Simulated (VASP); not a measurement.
Here is a VASP 6.6.1 calculation.

File INCAR:

```
SYSTEM = Pd
PREC = Accurate ; ENCUT = 520
EDIFF = 1E-7 ; ISMEAR = -1
SIGMA = 0.06122561905347299 ; LREAL = .False.
LASPH = .True. ; NELM = 80
ALGO = Normal ; ISIF = 2
LWAVE = .False. ; LCHARG = .True.
GGA = PE ; LELF = .True.
LVHAR = .True. ; NBANDS = 17
```

KPOINTS

```
Automatic mesh
0
Gamma
  32 32 32
  0 0 0
```

POSCAR

```
Pd
1.0
    0.0000000000      2.8856978409      2.8856978409
    2.8856978409      0.0000000000      2.8856978409
    2.8856978409      2.8856978409      0.0000000000
Pd
2
Direct
    0.0000000000      0.0000000000      0.0000000000
    0.2500000000      0.2500000000      0.2500000000
```

Potentials or basis: VASP PAW PBE potentials, release 64 (Pd).

Command:

```bash
$ cat potpaw_PBE.64/Pd/POTCAR > POTCAR
$ mpirun -np 1 vasp_std > vasp.out
```

Problem. Estimate the pressure.

Solution. 1.0 GPa.

Problem. What does it give for the band gap on the k mesh?

Solution. Zero (bands 10 and 11 overlap by 0.40 eV).

The PBE single point behind this (2 atoms in its input) took 7.4 min on one MPI rank of Intel Xeon Platinum 8488C (Sapphire Rapids). The host was shared with other jobs.
